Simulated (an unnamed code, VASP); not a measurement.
**Two plane-wave programs on TaN**

INCAR

```
  ALGO = Normal
  DIPOL = 0.5 0.5 0.500
  EDIFF = 1E-6
  ENCUT = 520
  GGA = PE
  IDIPOL = 3
  ISIF = 2
  ISMEAR = 0
  LASPH = True
  LCHARG = False
  LDIPOL = True
  LREAL = False
  LWAVE = False
  NBANDS = 51
  NELM = 80
  PREC = Accurate
  SIGMA = 0.1
```

The input KPOINTS:

```
k-points
0
Gamma
  12 12 1
```

File POSCAR:

```
TaN
1.0
    2.8977716015      0.0000000000      0.0000000000
    0.0000000000      2.9501846798      0.0000000000
    0.0000000000      0.0000000000     26.9230294331
Ta N
5 5
Direct
    0.5000000000      0.5000000000      0.2785719199
    0.5000000000      0.0000000000      0.3734696685
    0.5000000000      0.5000000000      0.4683674171
    0.5000000000      0.0000000000      0.5632651657
    0.5000000000      0.5000000000      0.6581629143
    0.0000000000      0.5000000000      0.3418370857
    0.0000000000      0.0000000000      0.4367348343
    0.0000000000      0.5000000000      0.5316325829
    0.0000000000      0.0000000000      0.6265303315
    0.0000000000      0.5000000000      0.7214280801
```

Input for the unnamed code:

```yaml
crystal:
  lattice:
    - [2.8977716015, 0.0, 0.0]
    - [0.0, 2.9501846798, 0.0]
    - [0.0, 0.0, 26.9230294331]
  atoms:
    - { symbol: Ta, position: [0.5, 0.5, 0.2785719199] }
    - { symbol: "N", position: [0.0, 0.5, 0.3418370857] }
    - { symbol: Ta, position: [0.5, 0.0, 0.3734696685] }
    - { symbol: "N", position: [0.0, 0.0, 0.4367348343] }
    - { symbol: Ta, position: [0.5, 0.5, 0.4683674171] }
    - { symbol: "N", position: [0.0, 0.5, 0.5316325829] }
    - { symbol: Ta, position: [0.5, 0.0, 0.5632651657] }
    - { symbol: "N", position: [0.0, 0.0, 0.6265303315] }
    - { symbol: Ta, position: [0.5, 0.5, 0.6581629143] }
    - { symbol: "N", position: [0.0, 0.5, 0.7214280801] }
basis:
  ecutwfc: 420
kpoints:
  mp_grid: { grid: [12, 12, 1] }
hamiltonian:
  xc: pbe
scf:
  occupations: { method: gaussian, width: 0.1 }
output:
  forces: true
  stress: true
  eigenvalues: true
  write_density: true
  write_potential: true
  elf: true
  volumetric_format: npy
efield:
  axis: 3
  dipole_correction: true
  ramp_width: 0.04
```

Alike in both runs: task single point; functional PBE; k mesh 12 × 12 × 1; occupations gaussian, width 0.1 eV; no spin polarisation.

|  | VASP | unnamed code |
| --- | --- | --- |
| version | VASP 6.6.1 | unnamed code |
| potentials or method | VASP PAW PBE potentials, release 64 (Ta_pv, N) | scalar-relativistic, plane waves, PAW |
| plane-wave cutoff (eV) | 520 | 420 |
| valence electrons in the cell | 80 | 90 |

```csv
,VASP,unnamed code,unnamed code less VASP
gap on the k mesh at the Fermi level (eV),none,none,-
rms of the force components (eV/Å),1.149,1.153,+0.0048
```

A gap of «none» marks a metal or a gap that the smearing closes. VASP's potentials hold 80 valence electrons a cell and the unnamed code's 90, so a difference there can come from the potentials and not from the codes. The unnamed code's warnings: xc potential rough in thin density.

Spin-orbit coupling is off throughout.

Time and hardware:

|  | unnamed code | VASP |
| --- | --- | --- |
| wall time | 191 s | not given |
| run on | 1 thread | 1 core |
| processor | Intel Xeon at 2.5 GHz (Skylake/Cascade Lake) | Intel Xeon 6975P-C (Granite Rapids) |
| launch command | `dft run input.yaml --threads 1 --pin off --max-ram 2560MiB --backend cpu --events-out ev --progress --plain --runs-dir out` | `mpirun -np 1 vasp_std > vasp.out` |

Each run was timed once on a shared host, so it is rough. A time includes anything else that the run computed. The unnamed code was a development build.
